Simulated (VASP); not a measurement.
# Ag (P6_3/mmc) in VASP: single point with HSE06

Aim: the single point of Ag with HSE06.

Program: VASP 6.6.1. These are calculated values, not measurements. Logs are shortened: lines on timing, memory, paths and dates and some standing lists are left out, and cuts for length are marked.

## 1. The cell of the first run

It takes space group P6_3/mmc (No. 194, hexagonal). The conventional cell has a = 2.954 Å, b = 2.954 Å, c = 4.737 Å, α = 90.00°, β = 90.00°, γ = 120.00°. Ag (site symmetry -6m2) has 12 Ag at 2.92 to 2.95 Å within 3.8 Å.

This isn't the form of Ag at room conditions, which is fcc.

## 2. Single point, HSE06

POSCAR reads:

```
Ag
1.0
    2.9538672776      0.0000000000      0.0000000000
   -1.4769336388      2.5581241018      0.0000000000
    0.0000000000      0.0000000000      4.7368275732
Ag
2
Direct
    0.3333333333      0.6666666667      0.7500000000
    0.6666666667      0.3333333333      0.2500000000
```

INCAR.step1 reads:

```
SYSTEM = Ag
PREC     = Accurate       ! precision mode
ENCUT    = 520            ! plane-wave cutoff, eV
EDIFF    = 1E-5           ! SCF threshold, eV
ISMEAR   = 0              ! smearing method
SIGMA    = 0.05           ! smearing width, eV
LREAL    = .FALSE.        ! projectors in reciprocal space
LASPH    = .TRUE.         ! aspherical terms in the spheres
NELM     = 60             ! most SCF steps
ALGO     = Normal         ! electronic algorithm
ISIF     = 2              ! what is computed and relaxed
LWAVE    = .TRUE.         ! write WAVECAR
LCHARG   = .FALSE.        ! write CHGCAR
NBANDS   = 18             ! bands
GGA      = PE             ! functional
KPAR     = 4
```

INCAR.step2 reads:

```
SYSTEM = Ag
PREC     = Accurate       ! precision mode
ENCUT    = 520            ! plane-wave cutoff, eV
EDIFF    = 1E-6           ! SCF threshold, eV
ISMEAR   = 0              ! smearing method
SIGMA    = 0.05           ! smearing width, eV
LREAL    = .FALSE.        ! projectors in reciprocal space
LASPH    = .TRUE.         ! aspherical terms in the spheres
NELM     = 60             ! most SCF steps
ALGO     = Normal         ! electronic algorithm
ISIF     = 2              ! what is computed and relaxed
LWAVE    = .FALSE.        ! write WAVECAR
LCHARG   = .FALSE.        ! write CHGCAR
GGA      = PE             ! functional
LHFCALC  = .TRUE.         ! exact exchange
HFSCREEN = 0.2079         ! screening, 1/A
PRECFOCK = Normal       
NBANDS   = 18             ! bands
ISTART   = 1            
KPAR     = 4
```

KPOINTS reads:

```
regular mesh
0
G
  8 8 6
  0 0 0
```

Potentials or basis: VASP PAW PBE potentials, release 64 (Ag).

Started as:

```console
cat potpaw_PBE.64/Ag/POTCAR > POTCAR
cp INCAR.step1 INCAR
mpirun -np 4 vasp_std > vasp.out
cp INCAR.step2 INCAR
mpirun -np 4 vasp_std > vasp.out
```

OUTCAR:

```text
SYSTEM = Ag
   PREC = Accurate
   ENCUT = 520
   EDIFF = 1E-6
   ISMEAR = 0
   LREAL = .FALSE.
   LASPH = .TRUE.
   NELM = 60
   ISIF = 2
   GGA = PE
   LHFCALC = .TRUE.
   HFSCREEN = 0.2079
   PRECFOCK = Normal
   ISTART = 1

 ion  position               nearest neighbor table
   1  0.333  0.667  0.750-   2 2.92   2 2.92   2 2.92   2 2.92   2 2.92   2 2.92
   2  0.667  0.333  0.250-   1 2.92   1 2.92   1 2.92   1 2.92   1 2.92   1 2.92

  LATTYP: Found a hexagonal cell.
 ALAT       =     2.9538672776
 C/A-ratio  =     1.6036020336

  Lattice vectors:

 A1 = (   2.9538672776,   0.0000000000,   0.0000000000)
 A2 = (  -1.4769336388,   2.5581241018,   0.0000000000)
 A3 = (   0.0000000000,   0.0000000000,   4.7368275732)

Analysis of symmetry for initial positions (statically):
=====================================================================
 Subroutine PRICEL returns:
 Original cell was already a primitive cell.

 Routine SETGRP: Setting up the symmetry group for a
 hexagonal supercell.

 Subroutine GETGRP returns: Found 24 space group operations
 (whereof 12 operations were pure point group operations)
 out of a pool of 24 trial point group operations.

The static configuration has the point symmetry D_3d.
 The point group associated with its full space group is D_6h.

Analysis of symmetry for dynamics (positions and initial velocities):
=====================================================================
 Subroutine PRICEL returns:
 Original cell was already a primitive cell.

 Routine SETGRP: Setting up the symmetry group for a
 hexagonal supercell.

 Subroutine GETGRP returns: Found 24 space group operations
 (whereof 12 operations were pure point group operations)
 out of a pool of 24 trial point group operations.

The dynamic configuration has the point symmetry D_3d.
 The point group associated with its full space group is D_6h.

 Subroutine INISYM returns: Found 24 space group operations
 (whereof 12 operations are pure point group operations),
 and found     1 'primitive' translations

----------------------------------------------------------------------------------------

                                     Primitive cell

  volume of cell :      35.7932

  direct lattice vectors                    reciprocal lattice vectors
     2.953867278  0.000000000  0.000000000     0.338539246  0.195455725  0.000000000
    -1.476933639  2.558124102  0.000000000     0.000000000  0.390911449  0.000000000
     0.000000000  0.000000000  4.736827573     0.000000000  0.000000000  0.211111759

  length of vectors
     2.953867278  2.953867278  4.736827573     0.390911449  0.390911449  0.211111759

  position of ions in fractional coordinates (direct lattice)
     0.333333333  0.666666667  0.750000000
     0.666666667  0.333333333  0.250000000

  ion indices of the primitive-cell ions
   primitive index   ion index
                 1           1
                 2           2

----------------------------------------------------------------------------------------

 KPOINTS: regular mesh

Automatic generation of k-mesh.
 Grid dimensions read from file:
 generate k-points for:    8    8    6

 Generating k-lattice:

  Cartesian coordinates                     Fractional coordinates (reciprocal lattice)
     0.042317406  0.024431966  0.000000000     0.125000000  0.000000000  0.000000000
     0.000000000  0.048863931  0.000000000     0.000000000  0.125000000  0.000000000
     0.000000000  0.000000000  0.035185293     0.000000000  0.000000000  0.166666667

  Length of vectors
     0.048863931  0.048863931  0.035185293

  Shift w.r.t. Gamma in fractional coordinates (k-lattice)
     0.000000000  0.000000000  0.000000000

 Subroutine IBZKPT returns following result:
 ===========================================

 Found     40 irreducible k-points:

 Following reciprocal coordinates:
            Coordinates               Weight
  0.000000  0.000000  0.000000      1.000000
  0.125000  0.000000  0.000000      6.000000
  0.250000  0.000000  0.000000      6.000000
  0.375000 -0.000000  0.000000      6.000000
  0.500000  0.000000  0.000000      3.000000
  0.125000  0.125000  0.000000      6.000000
[... 16 lines left out ...]
  0.250000  0.000000  0.333333     12.000000
  0.375000 -0.000000  0.333333     12.000000
 [... further k-points ...]
   k-points           NKPTS =     40   k-points in BZ     NKDIM =    384   number of bands    NBANDS=     18
   number of dos      NEDOS =    301   number of ions     NIONS =      2
   total plane-waves  NPLWV =  20736
   dimension x,y,z NGX =    24 NGY =   24 NGZ =   36
   dimension x,y,z NGXF=    48 NGYF=   48 NGZF=   72
   ions per type =               2
   NGX,Y,Z   is equivalent  to a cutoff of  13.51, 13.51, 12.63 a.u.
   NGXF,Y,Z  is equivalent  to a cutoff of  27.01, 27.01, 25.27 a.u.
 SYSTEM =  Ag
   PREC   = accura    normal or accurate (medium, high low for compatibility)
   ISTART =      1    job   : 0-new  1-cont  2-samecut
   ICHARG =      0    charge: 1-file 2-atom 10-const
   ISPIN  =      1    spin polarized calculation?
   LNONCOLLINEAR =      F non collinear calculations
   LSORBIT =      F    spin-orbit coupling
   LASPH  =      T    aspherical Exc in radial PAW
   ENCUT  =  520.0 eV  38.22 Ry    6.18 a.u.   5.49  5.49  8.81*2*pi/ulx,y,z
   NELM   =     60;   NELMIN=  2; NELMDL=  0     # of ELM steps
   EDIFF  = 0.1E-05   stopping-criterion for ELM
   LREAL  =      F    real-space projection
   EDIFFG = 0.1E-04   stopping-criterion for IOM
   NSW    =      0    number of steps for IOM
   IBRION =     -1    ionic relax: 0-MD 1-quasi-New 2-CG
   NFREE  =      0    steps in history (QN), initial steepest desc. (CG)
   ISIF   =      2    stress and relaxation
   ISYM   =      3    0-nonsym 1-usesym 2-fastsym
   POTIM  = 0.5000    time-step for ionic-motion
   TEBEG  =    0.0;   TEEND  =   0.0 temperature during run
   PSTRESS=    0.0 pullay stress
   NELECT =      22.0000    total number of electrons
   NUPDOWN=      -1.0000    fix difference up-down
   EMIN   =  10.00;   EMAX   =-10.00  energy-range for DOS
   EFERMI =   0.00;   METHOD = LEGACY
   ISMEAR =     0;   SIGMA  =   0.05  broadening in eV -4-tet -1-fermi 0-gaus
   EFERMI_NEDOS =   21; number of points for ismear=-14 and -15
   IALGO  =     38    algorithm
   IMIX   =      1    mixing-type and parameters
     AMIX     =   0.40;   BMIX     =  1.00
     AMIX_MAG =   1.60;   BMIX_MAG =  1.00
  volume/ion in A,a.u.               =      17.90       120.77
  Fermi-wavevector in a.u.,A,eV,Ry     =   1.391924  2.630356 26.360658  1.937454
  Thomas-Fermi vector in A             =   2.515717
   LORBIT       =      0    0 simple, 1 ext, 2 COOP (PROOUT), +10 PAW based schemes
   GGA     = PE    functional components
   LHFCALC =     T    Hartree Fock is set to
   PRECFOCK=normal    Normal, Fast or Accurate (Low or Medium for compatibility)
   ENCUT4O =  -1.0   cutoff for four orbital integrals eV
   NKREDX  =     1    reduce k-point grid by
   NKREDY  =     1    reduce k-point grid by
   NKREDZ  =     1    reduce k-point grid by
   AEXX    =    0.2500 exact exchange contribution
   HFSCREEN=    0.2079 screening length (either q_TF or 0.3 A-1)
   HFSCREENC=   0.2079 screening length for correlation (either q_TF or 0.3 A-1)
   ENCUTFOCK=  -1.0 apply spherical cutoff to Coloumb kernel
   IVDW    =     0    specifies the selected vdW correction
   LEPSILON=     F    determine dielectric tensor
   LRPA    =     F    only Hartree local field effects (RPA)
 non-spin polarized calculation
 Gauss-broadening in eV      SIGMA  =   0.05
  energy-cutoff  :      520.00
  volume of cell :       35.79
 maximum number of plane-waves:       990
 NGX is ok and might be reduce to    24

 number of electron      22.0000012 magnetization

 Free energy of the ion-electron system (eV)
  ---------------------------------------------------
  ext. energy  EPLUGINS =         0.00000000
  ---------------------------------------------------
  free energy    TOTEN  =        -5.66801067 eV

  energy without entropy =       -5.66651023  energy(sigma->0) =       -5.66726045

 E-fermi :   7.6119     XC(G=0):  -9.7288

 val. band max:        7.5235996679   @ k =   0.2500   0.2500   0.3333
 cond. band min:       7.6168640180   @ k =   0.5000   0.0000   0.0000
 fundamental gap:      0.0932643501
 Fermi energy:         7.6118534045

 k-point     1 :       0.0000    0.0000    0.0000
  band No.  band energies     occupation
      1      -0.6659      2.00000
      2       0.2416      2.00000
      3       1.7389      2.00000
      4       1.7634      2.00000
      5       1.7634      2.00000
      6       2.0022      2.00000
[... 10 lines left out ...]
     17      26.3065      0.00000
     18      26.3562      0.00000

 k-point     2 :       0.1250    0.0000    0.0000
  band No.  band energies     occupation
      1      -0.2159      2.00000
      2       0.4492      2.00000
      3       1.4979      2.00000
      4       1.9184      2.00000
      5       1.9856      2.00000
      6       2.0530      2.00000
[... 10 lines left out ...]
     17      26.5850      0.00000
     18      27.1103      0.00000

 k-point     3 :       0.2500    0.0000    0.0000
  band No.  band energies     occupation
      1       0.5531      2.00000
      2       0.6992      2.00000
      3       1.3899      2.00000
      4       1.6092      2.00000
      5       1.8901      2.00000
      6       1.9482      2.00000
[... 10 lines left out ...]
     17      24.1844      0.00000
     18      25.5086      0.00000

 k-point     4 :       0.3750   -0.0000    0.0000
  band No.  band energies     occupation
      1       0.3360      2.00000
      2       0.7364      2.00000
      3       0.7763      2.00000
      4       1.6765      2.00000
      5       2.1256      2.00000
      6       2.1608      2.00000
[... 375 lines left out ...]
      4       1.6028      2.00000
      5       1.6825      2.00000
      6       1.8034      2.00000
[... 10 lines left out ...]
     17      24.9470      0.00000
     18      25.1682      0.00000

 k-point    23 :       0.2500    0.0000    0.3333
  band No.  band energies     occupation
      1       0.6465      2.00000
      2       0.9601      2.00000
      3       1.2090      2.00000
      4       1.5080      2.00000
      5       2.0116      2.00000
      6       2.0541      2.00000
[... 10 lines left out ...]
     17      23.7864      0.00000
     18      25.1266      0.00000

 k-point    24 :       0.3750   -0.0000    0.3333
  band No.  band energies     occupation
      1       0.3201      2.00000
      2       0.5958      2.00000
      3       1.0284      2.00000
      4       1.2279      2.00000
      5       2.0468      2.00000
      6       2.5598      2.00000
[... 10 lines left out ...]
     17      23.4768      0.00000
     18      24.2607      0.00000

 [... further k-points ...]

------------------------ aborting loop because EDIFF is reached ----------------------------------------

  FORCE on cell =-STRESS in cart. coord.  units (eV):
  Direction    XX          YY          ZZ          XY          YZ          ZX
  --------------------------------------------------------------------------------------
  -------------------------------------------------------------------------------------
  Total       -0.0557481     -0.0557481     -0.0258891      0.0000000      0.0000000      0.0000000
  in kB       -2.4954028     -2.4954028     -1.1588508      0.0000000      0.0000000      0.0000000
  external PRESSURE =      -2.0498854 kB  Pullay stress =       0.0000000 kB

 VOLUME and BASIS-vectors are now :
 -----------------------------------------------------------------------------
  energy-cutoff  :      520.00
  volume of cell :       35.79
      direct lattice vectors                 reciprocal lattice vectors
     2.953867278  0.000000000  0.000000000     0.338539246  0.195455725  0.000000000
    -1.476933639  2.558124102  0.000000000     0.000000000  0.390911449  0.000000000
     0.000000000  0.000000000  4.736827573     0.000000000  0.000000000  0.211111759

 POSITION                                       TOTAL-FORCE (eV/Angst)
 -----------------------------------------------------------------------------------
     -0.00000      1.70542      3.55262        -0.000000     -0.000000      0.000000
      1.47693      0.85271      1.18421         0.000000      0.000000      0.000000
 -----------------------------------------------------------------------------------
    total drift:                                0.000000     -0.000000     -0.000000

  FREE ENERGIE OF THE ION-ELECTRON SYSTEM (eV)
  ---------------------------------------------------
  free  energy   TOTEN  =        -5.6680106686 eV

  energy  without entropy=       -5.6665102321  energy(sigma->0) =       -5.66726045
```

It took 1.6 h on 4 MPI ranks of Intel Xeon Platinum 8259CL at 2.50GHz (Skylake/Cascade Lake), shared host; peak memory 0.28 GiB.

What came out:

```yaml
Free_energy: -5.6680 eV
Pressure: -0.2 GPa
Band_gap_on_the_k_mesh: zero (bands 11 and 12 overlap by 7.98 eV)
```

Caveat: the PAW data sets were made with another functional, which shifts forces and pressure a little.

The gap in the log of VASP goes by the Fermi energy; the results here count the filled bands.